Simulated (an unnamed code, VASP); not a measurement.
## Mn3Si: VASP beside the unnamed code

Contents of INCAR:

```
SYSTEM = Mn3Si
PREC = Accurate
ENCUT = 520
EDIFF = 1E-6
ISMEAR = -1
SIGMA = 0.05
LREAL = .False.
LASPH = .True.
NELM = 150
ALGO = Normal
ISIF = 2
LWAVE = .False.
LCHARG = .False.
ISPIN = 2
MAGMOM = 4 4 4 0
LORBIT = 11
LMAXMIX = 4
NBANDS = 34
```

Contents of KPOINTS:

```
Automatic mesh
0
Gamma
  10 10 10
  0 0 0
```

Contents of POSCAR:

```
Mn3Si
1.0
    0.0000000000      2.8610000000      2.8610000000
    2.8610000000      0.0000000000      2.8610000000
    2.8610000000      2.8610000000      0.0000000000
Mn Si
3 1
Direct
    0.5000000000      0.5000000000      0.5000000000
    0.2500000000      0.2500000000      0.2500000000
    0.7500000000      0.7500000000      0.7500000000
    0.0000000000      0.0000000000      0.0000000000
```

Input for the unnamed code:

```yaml
crystal:
  lattice:
    - [0.0, 2.861, 2.861]
    - [2.861, 0.0, 2.861]
    - [2.861, 2.861, 0.0]
  atoms:
    - { symbol: Mn, position: [0.5, 0.5, 0.5], spin: 4.0 }
    - { symbol: Mn, position: [0.25, 0.25, 0.25], spin: 4.0 }
    - { symbol: Mn, position: [0.75, 0.75, 0.75], spin: 4.0 }
    - { symbol: Si, position: [0.0, 0.0, 0.0] }
magnetization:
  spin_polarized: true
kpoints:
  mp_grid: { grid: [10, 10, 10] }
scf:
  occupations: { method: fermi_dirac, width: 0.05 }
  lower_state_search: "off"
hamiltonian:
  xc: lda
  pseudopotentials: { kind: paw }
output:
  forces: true
  stress: true
  eigenvalues: true
  populations: true
```

Alike in both runs: task single point; functional LDA; k mesh 10 × 10 × 10; occupations fermi-dirac, width 0.05 eV; collinear spin.

|  | VASP | unnamed code |
| --- | --- | --- |
| version | VASP 6.6.1 | unnamed code |
| potentials or method | VASP PAW LDA potentials, release 64 (Mn_pv, Si) | PAW with the unnamed code's default frozen-core files, scalar-relativistic |
| plane-wave cutoff (eV) | 520 | 420 |
| valence electrons in the cell | 43 | 49 |

```tsv
	VASP	unnamed code	unnamed code less VASP
pressure (GPa)	-24.0	-23.4	+0.65
net moment per atom (μB)	0.27	0.26	-0.011
size of the moment on the site where the two differ most (μB)	2.29	2.37	+0.074
```

LDA's correlation is that of Perdew and Zunger in VASP and of Perdew and Wang (1992) in the unnamed code. Site moments also hang on the region over which each program counts them. VASP's potentials hold 43 valence electrons a cell and the unnamed code's 49, so a difference there can come from the potentials and not from the codes. The unnamed code's warnings: seeded moment not kept.

Cost of the runs:

|  | VASP | unnamed code |
| --- | --- | --- |
| wall time | not given | 10 s |
| run on | 1 core | 2 threads |
| processor | Intel Xeon 6975P-C (Granite Rapids) | Arm Neoverse V1 |
| launch command | `mpirun -np 1 vasp_std > vasp.out` | `dft run input.yaml --threads 2 --pin off --max-ram 6144MiB --backend cpu --events-out ev --progress --plain --runs-dir out` |

Each time is that of a single run on a shared host, so it is rough. A run may also have computed things that aren't shown. The unnamed code was a development build.
